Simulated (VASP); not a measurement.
# Au3C in VASP: single point with PBEsol

Aim: the single point of Au3C with PBEsol.

Program: VASP 6.6.1. These are calculated values, not measurements. Logs are shortened: lines on timing, memory, paths and dates and some standing lists are left out, and cuts for length are marked.

## (1) The cell of the first run

The cell holds a slab with vacuum, 4 atoms: a = 2.888 Å, b = 2.888 Å, c = 19.533 Å, α = 90.00°, β = 90.00°, γ = 90.00°.

## (2) Single point, PBEsol

INCAR

```
SYSTEM = Au3C
ALGO     = Normal         ! electronic algorithm
DIPOL    = 0.5 0.5 0.354
EDIFF    = 1E-6           ! SCF threshold, eV
ENCUT    = 520            ! plane-wave cutoff, eV
GGA      = PS             ! functional
IDIPOL   = 3            
ISIF     = 2              ! what is computed and relaxed
ISMEAR   = 0              ! smearing method
LASPH    = .True.         ! aspherical terms in the spheres
LCHARG   = .True.         ! write CHGCAR
LDIPOL   = .True.       
LELF     = .True.         ! ELF
LREAL    = .False.        ! projectors in reciprocal space
LVACPOTAV= .True.       
LVHAR    = .True.       
LWAVE    = .False.        ! write WAVECAR
NBANDS   = 26             ! bands
NELM     = 100            ! most SCF steps
PREC     = Accurate       ! precision mode
SIGMA    = 0.1            ! smearing width, eV
```

KPOINTS

```
k-points
0
Gamma
  9 9 1
  0 0 0
```

POSCAR

```
Au3C
1.0
    2.8877312819      0.0000000000      0.0000000000
    0.0000000000      2.8877312819      0.0000000000
    0.0000000000      0.0000000000     19.5329374166
Au C
3 1
Direct
    0.5000000000      0.5000000000      0.2047823077
    0.0000000000      0.0000000000      0.3080165616
    0.5000000000      0.5000000000      0.4165469976
    0.5000000000      1.0000000000      0.4875063473
```

Potentials or basis: VASP PAW PBE potentials, release 64 (Au, C).

Command:

```
> cat potpaw_PBE.64/Au/POTCAR potpaw_PBE.64/C/POTCAR > POTCAR
> mpirun -np 1 vasp_std > vasp.out
```

OUTCAR:

```text
SYSTEM = Au3C
   EDIFF = 1E-6
   ENCUT = 520
   GGA = PS
   ISIF = 2
   ISMEAR = 0
   LASPH = .True.
   LREAL = .False.
   NELM = 100
   PREC = Accurate

 ion  position               nearest neighbor table
   1  0.500  0.500  0.205-   2 2.87   2 2.87   2 2.87   2 2.87
   2  0.000  0.000  0.308-   1 2.87   1 2.87   1 2.87   1 2.87   3 2.94   3 2.94   3 2.94   3 2.94

   3  0.500  0.500  0.417-   4 2.00   4 2.00   2 2.94   2 2.94   2 2.94   2 2.94
   4  0.500  0.000  0.488-   3 2.00   3 2.00

  LATTYP: Found a simple tetragonal cell.
 ALAT       =     2.8877312819
 C/A-ratio  =     6.7641118615

  Lattice vectors:

 A1 = (   2.8877312819,   0.0000000000,   0.0000000000)
 A2 = (   0.0000000000,   2.8877312819,   0.0000000000)
 A3 = (   0.0000000000,   0.0000000000,  19.5329374166)

Analysis of symmetry for initial positions (statically):
=====================================================================
 Subroutine PRICEL returns:
 Original cell was already a primitive cell.

 Routine SETGRP: Setting up the symmetry group for a
 simple tetragonal supercell.

 Subroutine GETGRP returns: Found  4 space group operations
 (whereof  4 operations were pure point group operations)
 out of a pool of 16 trial point group operations.

The static configuration has the point symmetry C_2v.

Analysis of symmetry for dynamics (positions and initial velocities):
=====================================================================
 Subroutine PRICEL returns:
 Original cell was already a primitive cell.

 Routine SETGRP: Setting up the symmetry group for a
 simple tetragonal supercell.

 Subroutine GETGRP returns: Found  4 space group operations
 (whereof  4 operations were pure point group operations)
 out of a pool of 16 trial point group operations.

The dynamic configuration has the point symmetry C_2v.

 Subroutine INISYM returns: Found  4 space group operations
 (whereof  4 operations are pure point group operations),
 and found     1 'primitive' translations

----------------------------------------------------------------------------------------

                                     Primitive cell

  volume of cell :     162.8850

  direct lattice vectors                    reciprocal lattice vectors
     2.887731282  0.000000000  0.000000000     0.346292609  0.000000000  0.000000000
     0.000000000  2.887731282  0.000000000     0.000000000  0.346292609  0.000000000
     0.000000000  0.000000000 19.532937417     0.000000000  0.000000000  0.051195577

  length of vectors
     2.887731282  2.887731282 19.532937417     0.346292609  0.346292609  0.051195577

  position of ions in fractional coordinates (direct lattice)
     0.500000000  0.500000000  0.204782308
     0.000000000  0.000000000  0.308016562
     0.500000000  0.500000000  0.416546998
     0.500000000  0.000000000  0.487506347

  ion indices of the primitive-cell ions
   primitive index   ion index
                 1           1
                 2           2
                 3           3
                 4           4

----------------------------------------------------------------------------------------

 KPOINTS: k-points

Automatic generation of k-mesh.
 Grid dimensions read from file:
 generate k-points for:    9    9    1

 Generating k-lattice:

  Cartesian coordinates                     Fractional coordinates (reciprocal lattice)
     0.038476957  0.000000000  0.000000000     0.111111111  0.000000000  0.000000000
     0.000000000  0.038476957  0.000000000     0.000000000  0.111111111  0.000000000
     0.000000000  0.000000000  0.051195577     0.000000000  0.000000000  1.000000000

  Length of vectors
     0.038476957  0.038476957  0.051195577

  Shift w.r.t. Gamma in fractional coordinates (k-lattice)
     0.000000000  0.000000000  0.000000000

 Subroutine IBZKPT returns following result:
 ===========================================

 Found     25 irreducible k-points:

 Following reciprocal coordinates:
            Coordinates               Weight
  0.000000  0.000000  0.000000      1.000000
  0.111111  0.000000  0.000000      2.000000
  0.000000  0.111111  0.000000      2.000000
  0.222222  0.000000  0.000000      2.000000
  0.000000  0.222222  0.000000      2.000000
  0.333333  0.000000  0.000000      2.000000
[... 16 lines left out ...]
  0.444444  0.333333  0.000000      4.000000
 -0.333333  0.444444  0.000000      4.000000
   k-points           NKPTS =     25   k-points in BZ     NKDIM =     25   number of bands    NBANDS=     26
   number of dos      NEDOS =    301   number of ions     NIONS =      4
   total plane-waves  NPLWV =  86400
   dimension x,y,z NGX =    24 NGY =   24 NGZ =  150
   dimension x,y,z NGXF=    48 NGYF=   48 NGZF=  300
   ions per type =               3   1
   NGX,Y,Z   is equivalent  to a cutoff of  13.82, 13.82, 12.77 a.u.
   NGXF,Y,Z  is equivalent  to a cutoff of  27.63, 27.63, 25.53 a.u.
 SYSTEM =  Au3C
   PREC   = accura    normal or accurate (medium, high low for compatibility)
   ISTART =      0    job   : 0-new  1-cont  2-samecut
   ICHARG =      2    charge: 1-file 2-atom 10-const
   ISPIN  =      1    spin polarized calculation?
   LNONCOLLINEAR =      F non collinear calculations
   LSORBIT =      F    spin-orbit coupling
   LASPH  =      T    aspherical Exc in radial PAW
   ENCUT  =  520.0 eV  38.22 Ry    6.18 a.u.   5.37  5.37 36.32*2*pi/ulx,y,z
   NELM   =    100;   NELMIN=  2; NELMDL= -5     # of ELM steps
   EDIFF  = 0.1E-05   stopping-criterion for ELM
   LREAL  =      F    real-space projection
   EDIFFG = 0.1E-04   stopping-criterion for IOM
   NSW    =      0    number of steps for IOM
   IBRION =     -1    ionic relax: 0-MD 1-quasi-New 2-CG
   NFREE  =      0    steps in history (QN), initial steepest desc. (CG)
   ISIF   =      2    stress and relaxation
   ISYM   =      2    0-nonsym 1-usesym 2-fastsym
   POTIM  = 0.5000    time-step for ionic-motion
   TEBEG  =    0.0;   TEEND  =   0.0 temperature during run
   PSTRESS=    0.0 pullay stress
   NELECT =      37.0000    total number of electrons
   NUPDOWN=      -1.0000    fix difference up-down
   EMIN   =  10.00;   EMAX   =-10.00  energy-range for DOS
   EFERMI =   0.00;   METHOD = LEGACY
   ISMEAR =     0;   SIGMA  =   0.10  broadening in eV -4-tet -1-fermi 0-gaus
   EFERMI_NEDOS =   21; number of points for ismear=-14 and -15
   IALGO  =     38    algorithm
   IMIX   =      4    mixing-type and parameters
     AMIX     =   0.40;   BMIX     =  1.00
     AMIX_MAG =   1.60;   BMIX_MAG =  1.00
  volume/ion in A,a.u.               =      40.72       274.80
  Fermi-wavevector in a.u.,A,eV,Ry     =   0.998884  1.887617 13.575473  0.997769
  Thomas-Fermi vector in A             =   2.131137
   LORBIT       =      0    0 simple, 1 ext, 2 COOP (PROOUT), +10 PAW based schemes
   GGA     = PS    functional components
   LHFCALC =     F    Hartree Fock is set to
   AEXX    =    0.0000 exact exchange contribution
   IVDW    =     0    specifies the selected vdW correction
   LEPSILON=     F    determine dielectric tensor
   LRPA    =     F    only Hartree local field effects (RPA)
 non-spin polarized calculation
 Gauss-broadening in eV      SIGMA  =   0.10
  energy-cutoff  :      520.00
  volume of cell :      162.89
 maximum number of plane-waves:      4431
 NGX is ok and might be reduce to    24

 dipolmoment           0.000000      0.000000     -0.145637 electrons x Angstroem

 number of electron      37.0000005 magnetization

 dipolmoment           0.000000      0.000000      0.069925 electrons x Angstroem

 Free energy of the ion-electron system (eV)
  ---------------------------------------------------
  ext. energy  EPLUGINS =         0.00000000
  ---------------------------------------------------
  free energy    TOTEN  =       -15.81285362 eV

  energy without entropy =      -15.80221291  energy(sigma->0) =      -15.80753326

 E-fermi :  -0.6603     XC(G=0):  -5.5081

 val. band max:       -0.6722351132   @ k =   0.2222   0.2222   0.0000
 cond. band min:      -0.5902795873   @ k =   0.3333   0.2222   0.0000
 fundamental gap:      0.0819555259
 Fermi energy:        -0.6603246358

 k-point     1 :       0.0000    0.0000    0.0000
  band No.  band energies     occupation
      1     -13.1176      2.00000
      2      -9.2452      2.00000
      3      -7.8608      2.00000
      4      -7.6086      2.00000
      5      -7.0623      2.00000
      6      -6.9110      2.00000
[... 18 lines left out ...]
     25       6.5826      0.00000
     26       6.9976      0.00000

 k-point     2 :       0.1111    0.0000    0.0000
  band No.  band energies     occupation
      1     -13.0014      2.00000
      2      -9.0059      2.00000
      3      -7.7952      2.00000
      4      -7.3341      2.00000
      5      -6.8877      2.00000
      6      -6.8792      2.00000
[... 18 lines left out ...]
     25       6.7197      0.00000
     26       7.1828      0.00000

 k-point     3 :       0.0000    0.1111    0.0000
  band No.  band energies     occupation
      1     -12.9447      2.00000
      2      -9.0920      2.00000
      3      -7.6746      2.00000
      4      -7.5550      2.00000
      5      -7.1086      2.00000
      6      -6.7642      2.00000
[... 18 lines left out ...]
     25       6.7271      0.00000
     26       7.3212      0.00000

 k-point     4 :       0.2222    0.0000    0.0000
  band No.  band energies     occupation
      1     -12.6955      2.00000
      2      -8.4105      2.00000
      3      -7.6327      2.00000
      4      -6.8304      2.00000
      5      -6.7345      2.00000
      6      -6.5799      2.00000
[... 18 lines left out ...]
     25       6.7845      0.00000
     26       7.3052      0.00000

 k-point     5 :       0.0000    0.2222    0.0000
  band No.  band energies     occupation
      1     -12.5389      2.00000
      2      -8.7934      2.00000
      3      -7.4361      2.00000
      4      -7.1161      2.00000
      5      -7.0300      2.00000
      6      -6.5476      2.00000
[... 18 lines left out ...]
     25       6.7079      0.00000
     26       7.5770      0.00000

 k-point     6 :       0.3333    0.0000    0.0000
  band No.  band energies     occupation
      1     -12.3195      2.00000
      2      -7.8817      2.00000
      3      -7.4432      2.00000
      4      -6.7695      2.00000
      5      -6.7549      2.00000
      6      -6.2908      2.00000
[... 427 lines left out ...]
 k-point    21 :      -0.2222    0.4444    0.0000
  band No.  band energies     occupation
      1     -11.7612      2.00000
      2      -7.4657      2.00000
      3      -7.1472      2.00000
      4      -6.7876      2.00000
      5      -6.0570      2.00000
      6      -5.9813      2.00000
[... 18 lines left out ...]
     25       8.0144      0.00000
     26       8.6066      0.00000

 k-point    22 :       0.3333    0.3333    0.0000
  band No.  band energies     occupation
      1     -11.5723      2.00000
      2      -7.6979      2.00000
      3      -7.2838      2.00000
      4      -6.7888      2.00000
      5      -6.5622      2.00000
      6      -6.0276      2.00000
[... 18 lines left out ...]
     25       7.2994      0.00000
     26       7.9828      0.00000

 k-point    23 :       0.4444    0.3333    0.0000
  band No.  band energies     occupation
      1     -11.3531      2.00000
      2      -7.7308      2.00000
      3      -7.5180      2.00000
      4      -6.9844      2.00000
      5      -6.7640      2.00000
      6      -6.0500      2.00000
[... 18 lines left out ...]
     25       7.0146      0.00000
     26       8.1679      0.00000

 k-point    24 :      -0.3333    0.4444    0.0000
  band No.  band energies     occupation
      1     -11.5039      2.00000
      2      -7.7226      2.00000
      3      -7.3598      2.00000
      4      -6.8791      2.00000
      5      -6.3679      2.00000
      6      -5.9864      2.00000
[... 18 lines left out ...]
     25       7.2970      0.00000
     26       8.0694      0.00000

 [... further k-points ...]

------------------------ aborting loop because EDIFF is reached ----------------------------------------

  FORCE on cell =-STRESS in cart. coord.  units (eV):
  Direction    XX          YY          ZZ          XY          YZ          ZX
  --------------------------------------------------------------------------------------
  -------------------------------------------------------------------------------------
  Total       -2.9384779      1.0994186     -0.0553517      0.0000000      0.0000000      0.0000000
  in kB      -28.9035975     10.8141544     -0.5444531      0.0000000      0.0000000      0.0000000
  external PRESSURE =      -6.2112987 kB  Pullay stress =       0.0000000 kB

 VOLUME and BASIS-vectors are now :
 -----------------------------------------------------------------------------
  energy-cutoff  :      520.00
  volume of cell :      162.89
      direct lattice vectors                 reciprocal lattice vectors
     2.887731282  0.000000000  0.000000000     0.346292609  0.000000000  0.000000000
     0.000000000  2.887731282  0.000000000     0.000000000  0.346292609  0.000000000
     0.000000000  0.000000000 19.532937417     0.000000000  0.000000000  0.051195577

 POSITION                                       TOTAL-FORCE (eV/Angst)
 -----------------------------------------------------------------------------------
      1.44387      1.44387      4.00000         0.000000      0.000000      0.016532
      0.00000      0.00000      6.01647         0.000000      0.000000      0.001571
      1.44387      1.44387      8.13639         0.000000      0.000000     -0.058914
      1.44387      0.00000      9.52243         0.000000      0.000000      0.040811
 -----------------------------------------------------------------------------------
    total drift:                                0.000000      0.000000      0.000349

  FREE ENERGIE OF THE ION-ELECTRON SYSTEM (eV)
  ---------------------------------------------------
  free  energy   TOTEN  =       -15.8128536179 eV

  energy  without entropy=      -15.8022129091  energy(sigma->0) =      -15.80753326

 vacuum level on the upper side and lower side of the slab         6.151         4.632
```

Run time: 3 min. Hardware: 1 thread of AMD EPYC 7R13 (Zen 3), shared host; peak memory 0.29 GiB.

Results:

- Free energy: -15.8129 eV
- Largest force: 0.059 eV/Å
- Band gap on the k mesh: zero (an odd number of electrons rules out a gap without spin polarisation)

Forces on the atoms (eV/Å):
```
Au   0.000  0.000  0.017
Au   0.000  0.000  0.002
Au   0.000  0.000 -0.059
C    0.000  0.000  0.041
```

Caveat: the PAW data sets were made with another functional, which shifts forces and pressure a little; spin-orbit coupling is left out, which moves the levels of the heavy elements.

The gap in the log of VASP goes by the Fermi energy; the results here count the filled bands.